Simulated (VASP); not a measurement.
A run of VASP 6.6.1 is set up as follows.

File INCAR:

```
SYSTEM = Fe
ALGO = Normal ; EDIFF = 1E-6
ENCUT = 600 ; GGA_COMPAT = .FALSE.
ISIF = 2 ; ISMEAR = -1
ISPIN = 2 ; LASPH = .TRUE.
LCHARG = .TRUE. ; LELF = .TRUE.
LMAXMIX = 4 ; LORBIT = 11
LREAL = .FALSE. ; LVHAR = .TRUE.
LWAVE = .FALSE. ; MAGMOM = 4
NBANDS = 14 ; NELM = 200
PREC = Accurate ; SIGMA = 0.1
```

File KPOINTS:

```
k-points
0
G
  8 8 8
  0 0 0
```

The input POSCAR:

```
Fe
1.0
   -1.4201633300      1.4201633300      1.4201633300
    1.4201633300     -1.4201633300      1.4201633300
    1.4201633300      1.4201633300     -1.4201633300
Fe
1
Direct
    0.0000000000      0.0000000000      0.0000000000
```

Potentials or basis: VASP PAW LDA potentials, release 64 (Fe).

The run is started by

```bash
$ cat potpaw_LDA.64/Fe/POTCAR > POTCAR
$ mpirun -np 1 vasp_std > vasp.out
```

Task: What does it give for the net moment?

Result: 2.05 μB per cell.

Task: Estimate the site moments.

Result: Fe +2.03 μB.

Caveat: the k points lie up to 0.39 Å⁻¹ apart.

Time and hardware: the LDA single point behind this took 6.9 s of wall time on one MPI rank of Intel Xeon 8481C. The host was shared, so the time is rough.
